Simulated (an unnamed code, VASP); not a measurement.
**LiCaO in VASP and in the unnamed code**

```
Li Ca O
1.0
     4.48077    0.00000    0.00000
     0.00000    4.48077    0.00000
     0.00000    0.00000    7.38800
Li Ca O
2 2 2
Cartesian
  2.2404 2.2404 3.6940
  0.0000 0.0000 3.6940
  0.0000 0.0000 0.0000
  2.2404 2.2404 0.0000
  2.2404 0.0000 6.9587
  0.0000 2.2404 0.4293
```

Alike in both runs: functional PBE; k mesh 4 × 4 × 4; occupations gaussian, width 0.1 eV; no spin polarisation.

The unnamed code relaxed the structure, and its values are those at the end. VASP's run is a single point on that final structure, the one shown.

|  | VASP | unnamed code |
| --- | --- | --- |
| version | VASP 6.6.1 | unnamed code |
| potentials or method | VASP PAW PBE potentials, release 64 (Li_sv, Ca_sv, O) | scalar-relativistic, plane waves, PAW |
| plane-wave cutoff (eV) | 520 | 420 |
| valence electrons in the cell | 38 | 38 |

The unnamed code gave:

```
gap on the k mesh at the Fermi level (eV) : none
rms of the force components (eV/Å)        : 0.001
```

Problem. What did VASP give for the same quantities?

Solution. gap on the k mesh at the Fermi level (eV): none; rms of the force components (eV/Å): 0.011.

A gap of «none» marks a metal or a gap that the smearing closes.

Noted on VASP's run: the cutoff is under 1.25 times that of the potentials, so the pressure is a little rough.

How long it took:

|  | VASP | unnamed code |
| --- | --- | --- |
| wall time | not given | 58 s |
| run on | 1 core | 1 thread |
| processor | virtual AMD Turin | Arm Neoverse V1 |
| launch command | `mpirun -np 1 vasp_std > vasp.out` | `dft run input.yaml --threads 1 --pin off --max-ram 2048MiB --backend cpu --events-out ev --progress --plain --runs-dir out` |

Each run was timed once on a host shared with other jobs, which can slow it. The unnamed code's time covers its whole relaxation, of 18 steps. The unnamed code was a development build.
